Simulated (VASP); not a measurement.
A run of VASP 6.6.1 is set up as follows.

Contents of INCAR:

```
PREC = Accurate
ENCUT = 600
EDIFF = 1E-8
ISMEAR = -1
SIGMA = 0.15
LREAL = F
LASPH = T
NELM = 120
ALGO = Normal
ISIF = 2
LWAVE = F
LCHARG = T
IBRION = 8
NSW = 1
GGA_COMPAT = F
```

File KPOINTS:

```
regular mesh
0
Gamma
  12 12 12
```

POSCAR

```
AlCo
1.0
    2.7954078692      0.0000000000      0.0000000000
    0.0000000000      2.7954078692      0.0000000000
    0.0000000000      0.0000000000      2.7954078692
Al Co
1 1
Direct
    0.0000000000      0.0000000000      0.0000000000
    0.5000000000      0.5000000000      0.5000000000
```

Potentials or basis: VASP PAW LDA potentials, release 64 (Al, Co).

Launch:

```bash
$ cat potpaw_LDA.64/Al/POTCAR potpaw_LDA.64/Co/POTCAR > POTCAR
$ mpirun -np 1 vasp_std > vasp.out
```

**Question.** What does it give for the highest phonon frequency at Γ?

**Answer.** 347 cm⁻¹.

Phonon frequencies in cm⁻¹ (negative: imaginary):
| q point | frequencies |
| --- | --- |
| (0.000, 0.000, 0.000) | 0 0 0 347 347 347 |

Caveat: the run has no spin polarisation. Spin polarisation is off, so any magnetic state and its effect on volume and gap are missing.

Timing: the LDA phonon run behind this needed 1.7 min on one MPI rank of Intel Xeon 8481C. The host was shared with other jobs, which can slow a run.
